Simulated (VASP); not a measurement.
# Na15SrS8 (a cell with a defect) in VASP: electric field gradients with r2SCAN

Aim: the electric field gradients of Na15SrS8 (a cell with a defect) with r2SCAN.

All numbers are computed with VASP 6.6.1; they aren't measurements. Logs are shortened: lines on timing, memory, paths and dates and some standing lists are left out, and cuts for length are marked.

**1. The cell of the first run**

The cell holds a defect, 24 atoms: a = 9.354 Å, b = 10.908 Å, c = 8.266 Å, α = 56.40°, β = 76.21°, γ = 47.39°.

**2. Electric field gradients, r2SCAN**

Input file POSCAR:

```
Na15SrS8
1.0
    0.0000000000      4.2926825200      8.3111071100
    7.0639744700      0.0000000000      8.3111071100
    7.0639744700      4.2926825200      0.0000000000
Na Sr S
15 1 8
Direct
    0.8343957448      0.2329207333      0.4017484600
    0.3482515400      0.7190649380      0.9156042552
    0.4715454020      0.6957562373      0.2784545980
    0.3051728715      0.0272516877      0.4448271285
    0.7996066099      0.5338505052      0.9503933901
    0.2389265767      0.3411904897      0.5110734233
    0.7342999843      0.8383105705      0.0157000157
    0.5214052637      0.3040479544      0.7212797317
    0.0287202683      0.7967329498      0.2285947363
    0.6569344433      0.2668134405      0.0930655567
    0.1622540102      0.7626611195      0.5877459898
    0.2741482321      0.1606684052      0.9933280724
    0.7566719276      0.6781447097      0.4758517679
    0.1980641248      0.4685210691      0.0554485079
    0.6945514921      0.9720337018      0.5519358752
    0.9812355755      0.2030548100      0.7687644245
    0.0559604822      0.0578907369      0.1910920363
    0.5589079637      0.5549432554      0.6940395178
    0.9408975273      0.4408153183      0.3172859278
    0.4327140722      0.9489987733      0.8091024727
    0.5599712018      0.0577741638      0.1900287982
    0.0542763916      0.5518729684      0.6957236084
    0.4438873251      0.4428137575      0.3061126749
    0.9472009692      0.9438677046      0.8027990308
```

Input file INCAR.step1:

```
SYSTEM = Na15SrS8
ALGO = Normal
EDIFF = 1E-4
ENCUT = 520
GGA = PE
ISMEAR = -1
LASPH = .TRUE.
LCHARG = .FALSE.
LREAL = Auto
LWAVE = .TRUE.
NBANDS = 100
NELECT = 162.0
NELM = 100
PREC = Accurate
SIGMA = 0.01
```

Input file INCAR.step2:

```
SYSTEM = Na15SrS8
ALGO = Normal
EDIFF = 1E-8
ENCUT = 520
ISIF = 2
ISMEAR = -1
ISTART = 1
LASPH = .TRUE.
LCHARG = .FALSE.
LEFG = .TRUE.
LMIXTAU = .TRUE.
LREAL = Auto
LWAVE = .FALSE.
METAGGA = R2SCAN
NBANDS = 100
NELECT = 162.0
NELM = 100
PREC = Accurate
SIGMA = 0.01
```

Input file KPOINTS:

```
k-points
0
G
  3 3 3
  0 0 0
```

Potentials or basis: VASP PAW PBE potentials, release 64 (Na_pv, Sr_sv, S).

The run is started by

```
cat potpaw_PBE.64/Na_pv/POTCAR potpaw_PBE.64/Sr_sv/POTCAR potpaw_PBE.64/S/POTCAR > POTCAR
cp INCAR.step1 INCAR
mpirun -np 1 vasp_std > vasp.out
cp INCAR.step2 INCAR
mpirun -np 1 vasp_std > vasp.out
```

OUTCAR:

```text
SYSTEM = Na15SrS8
   EDIFF = 1E-8
   ENCUT = 520
   ISIF = 2
   ISMEAR = -1
   ISTART = 1
   LASPH = .TRUE.
   LREAL = Auto
   METAGGA = R2SCAN
   NELECT = 162.0
   NELM = 100
   PREC = Accurate

 ion  position               nearest neighbor table
   1  0.834  0.233  0.402-  23 2.69  17 2.75  19 2.76  24 2.76  16 3.39
   2  0.348  0.719  0.916-  23 2.69  18 2.75  20 2.76  24 2.76  16 3.39
   3  0.472  0.696  0.278-
   4  0.305  0.027  0.445-  16 3.74
   5  0.800  0.534  0.950-  16 3.83
   6  0.239  0.341  0.511-  23 2.65  19 2.76  20 2.76  16 3.40
   7  0.734  0.838  0.016-  24 2.75  19 2.78  20 2.78
   8  0.521  0.304  0.721-  16 3.71
   9  0.029  0.797  0.229-  16 3.71
  10  0.657  0.267  0.093-  21 2.66  23 2.77  17 2.77  18 2.77  16 3.49
  11  0.162  0.763  0.588-  22 2.75  18 2.76  17 2.76
  12  0.274  0.161  0.993-  21 2.65  22 2.72  17 2.75  16 3.31
  13  0.757  0.678  0.476-  21 2.65  22 2.72  18 2.75  16 3.31
  14  0.198  0.469  0.055-
  15  0.695  0.972  0.552-
  16  0.981  0.203  0.769-  24 2.91  18 2.95  17 2.95  20 3.07  19 3.07  13 3.31  12 3.31   1 3.39
                             2 3.39   6 3.40  10 3.49   9 3.71   8 3.71   4 3.74   5 3.83
  17  0.056  0.058  0.191-  12 2.75   1 2.75  11 2.76  10 2.77  16 2.95
  18  0.559  0.555  0.694-  13 2.75   2 2.75  11 2.76  10 2.77  16 2.95
  19  0.941  0.441  0.317-   1 2.76   6 2.76   7 2.78  16 3.07
  20  0.433  0.949  0.809-   2 2.76   6 2.76   7 2.78  16 3.07
  21  0.560  0.058  0.190-  12 2.65  13 2.65  10 2.66
  22  0.054  0.552  0.696-  12 2.72  13 2.72  11 2.75
  23  0.444  0.443  0.306-   6 2.65   2 2.69   1 2.69  10 2.77
  24  0.947  0.944  0.803-   7 2.75   2 2.76   1 2.76  16 2.91

  LATTYP: Found a face centered orthorhombic cell.
 ALAT       =     8.5853650400
 B/A-ratio  =     1.6455851177
 C/A-ratio  =     1.9361103625

  Lattice vectors:

 A1 = (   7.0639744700,   0.0000000000,  -8.3111071100)
 A2 = (   0.0000000000,   4.2926825200,  -8.3111071100)
 A3 = (   7.0639744700,   4.2926825200,   0.0000000000)

Analysis of symmetry for initial positions (statically):
=====================================================================
 Subroutine PRICEL returns:
 Original cell was already a primitive cell.

 Routine SETGRP: Setting up the symmetry group for a
 face centered orthorhombic supercell.

 Subroutine GETGRP returns: Found  2 space group operations
 (whereof  1 operations were pure point group operations)
 out of a pool of  8 trial point group operations.

The static configuration has the point symmetry C_1 .
 The point group associated with its full space group is C_1h.

Analysis of symmetry for dynamics (positions and initial velocities):
=====================================================================
 Subroutine PRICEL returns:
 Original cell was already a primitive cell.

 Routine SETGRP: Setting up the symmetry group for a
 face centered orthorhombic supercell.

 Subroutine GETGRP returns: Found  2 space group operations
 (whereof  1 operations were pure point group operations)
 out of a pool of  8 trial point group operations.

The dynamic configuration has the point symmetry C_1 .
 The point group associated with its full space group is C_1h.

 Subroutine INISYM returns: Found  2 space group operations
 (whereof  1 operations are pure point group operations),
 and found     1 'primitive' translations

----------------------------------------------------------------------------------------

                                     Primitive cell

  volume of cell :     504.0420

  direct lattice vectors                    reciprocal lattice vectors
     0.000000000  4.292682520  8.311107110    -0.070781683  0.116477284  0.060160457
     7.063974470  0.000000000  8.311107110     0.070781683 -0.116477284  0.060160457
     7.063974470  4.292682520  0.000000000     0.070781683  0.116477284 -0.060160457

  length of vectors
     9.354230306 10.907531192  8.266006202     0.148984176  0.148984176  0.148984176

  position of ions in fractional coordinates (direct lattice)
     0.834395745  0.232920733  0.401748460
     0.348251540  0.719064938  0.915604255
     0.471545402  0.695756237  0.278454598
     0.305172871  0.027251688  0.444827129
     0.799606610  0.533850505  0.950393390
     0.238926577  0.341190490  0.511073423
[... 16 lines left out ...]
     0.443887325  0.442813757  0.306112675
     0.947200969  0.943867705  0.802799031
[... 76 lines left out ...]
   ISTART =      1    job   : 0-new  1-cont  2-samecut
   ICHARG =      0    charge: 1-file 2-atom 10-const
   ISPIN  =      1    spin polarized calculation?
   LNONCOLLINEAR =      F non collinear calculations
   LSORBIT =      F    spin-orbit coupling
   LASPH  =      T    aspherical Exc in radial PAW
   ENCUT  =  520.0 eV  38.22 Ry    6.18 a.u.  17.39 20.28 15.37*2*pi/ulx,y,z
   NELM   =    100;   NELMIN=  2; NELMDL=  0     # of ELM steps
   EDIFF  = 0.1E-07   stopping-criterion for ELM
   LREAL  =      T    real-space projection
   EDIFFG = 0.1E-06   stopping-criterion for IOM
   NSW    =      0    number of steps for IOM
   IBRION =     -1    ionic relax: 0-MD 1-quasi-New 2-CG
   NFREE  =      0    steps in history (QN), initial steepest desc. (CG)
   ISIF   =      2    stress and relaxation
   ISYM   =      2    0-nonsym 1-usesym 2-fastsym
   POTIM  = 0.5000    time-step for ionic-motion
   TEBEG  =    0.0;   TEEND  =   0.0 temperature during run
   PSTRESS=    0.0 pullay stress
   NELECT =     162.0000    total number of electrons
   NUPDOWN=      -1.0000    fix difference up-down
   EMIN   =  10.00;   EMAX   =-10.00  energy-range for DOS
   EFERMI =   0.00;   METHOD = LEGACY
   ISMEAR =    -1;   SIGMA  =   0.01  broadening in eV -4-tet -1-fermi 0-gaus
   EFERMI_NEDOS =   21; number of points for ismear=-14 and -15
   IALGO  =     38    algorithm
   IMIX   =      4    mixing-type and parameters
     AMIX     =   0.40;   BMIX     =  1.00
     AMIX_MAG =   1.60;   BMIX_MAG =  1.00
  volume/ion in A,a.u.               =      21.00       141.73
  Fermi-wavevector in a.u.,A,eV,Ry     =   1.121392  2.119124 17.109609  1.257521
  Thomas-Fermi vector in A             =   2.258045
   LORBIT       =      0    0 simple, 1 ext, 2 COOP (PROOUT), +10 PAW based schemes
   METAGGA = R2SCAN    functional components
   LHFCALC =     F    Hartree Fock is set to
   AEXX    =    0.0000 exact exchange contribution
   IVDW    =     0    specifies the selected vdW correction
   LEPSILON=     F    determine dielectric tensor
   LRPA    =     F    only Hartree local field effects (RPA)
 non-spin polarized calculation
  energy-cutoff  :      520.00
  volume of cell :      504.04
 maximum number of plane-waves:     13603
 NGX is ok and might be reduce to    70
   NGX = 35   NGY = 41   NGZ = 31

 number of electron     162.0000012 magnetization

 Free energy of the ion-electron system (eV)
  ---------------------------------------------------
  ext. energy  EPLUGINS =         0.00000000
  ---------------------------------------------------
  free energy    TOTEN  =      -166.48621238 eV

  energy without entropy =     -166.48621238  energy(sigma->0) =     -166.48621238

 E-fermi :   1.1256     XC(G=0):  -8.8891

 val. band max:        0.8915629506   @ k =   0.0000   0.0000   0.0000
 cond. band min:       3.9272844010   @ k =   0.0000   0.0000   0.0000
 fundamental gap:      3.0357214504
 Fermi energy:         1.1256329452

 k-point     1 :       0.0000    0.0000    0.0000
  band No.  band energies     occupation
      1     -34.0572      2.00000
      2     -22.6764      2.00000
      3     -22.6617      2.00000
      4     -22.6559      2.00000
      5     -22.6541      2.00000
      6     -22.6401      2.00000
[... 949 lines left out ...]
     92       6.6640      0.00000
     93       7.0737      0.00000
 [bands above 93 left out]

------------------------ aborting loop because EDIFF is reached ----------------------------------------

  FORCE on cell =-STRESS in cart. coord.  units (eV):
  Direction    XX          YY          ZZ          XY          YZ          ZX
  --------------------------------------------------------------------------------------
  -------------------------------------------------------------------------------------
  Total       -2.6168162     -3.8046256     -3.2342792      0.0000000      0.0000000      0.3122523
  in kB       -8.3179641    -12.0936039    -10.2806676      0.0000000      0.0000000      0.9925434
  external PRESSURE =     -10.2307452 kB  Pullay stress =       0.0000000 kB

 VOLUME and BASIS-vectors are now :
 -----------------------------------------------------------------------------
  energy-cutoff  :      520.00
  volume of cell :      504.04
      direct lattice vectors                 reciprocal lattice vectors
     0.000000000  4.292682520  8.311107110    -0.070781683  0.116477284  0.060160457
     7.063974470  0.000000000  8.311107110     0.070781683 -0.116477284  0.060160457
     7.063974470  4.292682520  0.000000000     0.070781683  0.116477284 -0.060160457

 POSITION                                       TOTAL-FORCE (eV/Angst)
 -----------------------------------------------------------------------------------
      4.48329      5.30637      8.87058        -0.014004     -0.003991     -0.002198
     11.54726      5.42533      8.87058        -0.014004      0.003991     -0.002198
      6.88180      3.21951      9.70157        -0.012433      0.000000      0.009210
      3.33475      3.21951      2.76282        -0.007513      0.000000      0.006375
     10.48466      7.51219     11.08250         0.009183      0.000000      0.004350
      6.02037      3.21951      4.82142         0.020462      0.000000      0.017426
[... 16 lines left out ...]
      5.29040      3.21951      7.36947        -0.025621      0.000000      0.015930
     12.33841      7.51219     15.71687        -0.041926      0.000000     -0.007836
 -----------------------------------------------------------------------------------
    total drift:                                0.019280     -0.001958      0.037431

  FREE ENERGIE OF THE ION-ELECTRON SYSTEM (eV)
  ---------------------------------------------------
  free  energy   TOTEN  =      -166.4862123764 eV

  energy  without entropy=     -166.4862123764  energy(sigma->0) =     -166.48621238

 Electric field gradients (V/A^2)
---------------------------------------------------------------------
 ion       V_xx      V_yy      V_zz      V_xy      V_xz      V_yz
---------------------------------------------------------------------
   1       2.482     1.207    -3.688     2.119     4.303    -2.246
   2       2.483     1.206    -3.689    -2.115     4.304     2.242
   3      -1.307    -1.991     3.298     0.002    -1.265    -0.002
   4      -1.817    -1.086     2.903    -0.001     0.886    -0.001
   5      -2.490    -1.550     4.040     0.000     2.566    -0.003
   6       4.034     4.257    -8.291     0.001    -0.533    -0.004
[... 16 lines left out ...]
  23      -2.359     0.137     2.221    -0.000     3.184    -0.000
  24      -2.854     1.633     1.221     0.000    -3.201    -0.000
---------------------------------------------------------------------

 Electric field gradients after diagonalization (V/A^2)
 (convention: |V_zz| > |V_xx| > |V_yy|)
----------------------------------------------------------------------
 ion       V_xx      V_yy      V_zz     asymmetry (V_yy - V_xx)/ V_zz
----------------------------------------------------------------------
   1       4.943     2.037    -6.981       0.416
   2       4.944     2.035    -6.978       0.417
   3      -1.991    -1.632     3.623       0.099
   4      -1.978    -1.086     3.063       0.291
   5      -3.378    -1.550     4.928       0.371
   6       4.257     4.057    -8.314       0.024
[... 16 lines left out ...]
  23       3.853     0.137    -3.991       0.931
  24       2.978     1.633    -4.611       0.292
----------------------------------------------------------------------

           NMR quadrupolar parameters

 Cq : quadrupolar parameter    Cq=e*Q*V_zz/h
 eta: asymmetry parameters     (V_yy - V_xx)/ V_zz
 Q  : nuclear electric quadrupole moment in mb (millibarn)
----------------------------------------------------------------------
 ion       Cq(MHz)       eta       Q (mb)
----------------------------------------------------------------------
   1      -0.017       0.416       1.000
   2      -0.017       0.417       1.000
   3       0.009       0.099       1.000
   4       0.007       0.291       1.000
   5       0.012       0.371       1.000
   6      -0.020       0.024       1.000
[... 16 lines left out ...]
  23      -0.010       0.931       1.000
  24      -0.011       0.292       1.000
----------------------------------------------------------------------
```

It took 62 min on 1 thread of Intel Xeon 6975P-C (Granite Rapids), shared host; peak memory 1 GiB.

Results:

* Free energy: -166.4862 eV
* Largest force: 0.055 eV/Å
* Largest electric field gradient by atom: Na -7.0, +3.6, +3.1, +4.9, -8.3, -6.2, +4.0, -7.5, -6.8, +8.1, +4.8 (each value once); Sr +51.3; S -12.5, -4.7, +8.3, +10.7, -4.0, -4.6 (each value once) V/Å²

Forces on the atoms (eV/Å):
```
Na  -0.014 -0.004 -0.002
Na  -0.014  0.004 -0.002
Na  -0.012  0.000  0.009
Na  -0.008  0.000  0.006
Na   0.009  0.000  0.004
Na   0.020  0.000  0.017
Na  -0.003  0.000 -0.013
Na   0.011 -0.004 -0.018
Na   0.011  0.004 -0.018
Na  -0.012  0.000 -0.005
Na   0.014  0.000  0.012
Na  -0.009 -0.007  0.002
Na  -0.009  0.007  0.002
Na   0.008  0.024  0.001
Na   0.008 -0.024  0.001
Sr   0.008  0.000  0.030
S    0.047  0.022 -0.019
S    0.047 -0.022 -0.019
S    0.005 -0.011  0.020
S    0.005  0.011  0.020
S   -0.022  0.000 -0.009
S   -0.025  0.000 -0.028
S   -0.026  0.000  0.016
S   -0.042  0.000 -0.008
```

Electric field gradients, principal values (V/Å²):
| atom | least | middle | greatest (by size) |
| --- | --- | --- | --- |
| 1 Na | 2.037 | 4.943 | -6.981 |
| 2 Na | 2.035 | 4.944 | -6.978 |
| 3 Na | -1.632 | -1.991 | 3.623 |
| 4 Na | -1.086 | -1.978 | 3.063 |
| 5 Na | -1.550 | -3.378 | 4.928 |
| 6 Na | 4.057 | 4.257 | -8.314 |
| 7 Na | 2.480 | 3.688 | -6.167 |
| 8 Na | -0.159 | -3.855 | 4.013 |
| 9 Na | -0.155 | -3.859 | 4.013 |
| 10 Na | 2.747 | 4.787 | -7.534 |
| 11 Na | 2.356 | 4.439 | -6.795 |
| 12 Na | -1.423 | -6.632 | 8.055 |
| 13 Na | -1.422 | -6.633 | 8.054 |
| 14 Na | -2.068 | -2.726 | 4.794 |
| 15 Na | -2.070 | -2.723 | 4.793 |
| 16 Sr | -21.418 | -29.925 | 51.343 |
| 17 S | 1.159 | 11.381 | -12.540 |
| 18 S | 1.158 | 11.381 | -12.540 |
| 19 S | 0.328 | 4.391 | -4.720 |
| 20 S | 0.329 | 4.391 | -4.720 |
| 21 S | -2.765 | -5.493 | 8.258 |
| 22 S | -3.338 | -7.371 | 10.708 |
| 23 S | 0.137 | 3.853 | -3.991 |
| 24 S | 1.633 | 2.978 | -4.611 |

Caveat: the cell carries a net charge on a neutralising background, which shifts energy and pressure; the cell is charged against a uniform background, so pressure and absolute levels hang on convention; without QUAD_EFG the Cq values of the log hold for a quadrupole moment of 1 mb, not for the nuclei; the PAW data sets were made with another functional, which shifts forces and pressure a little.
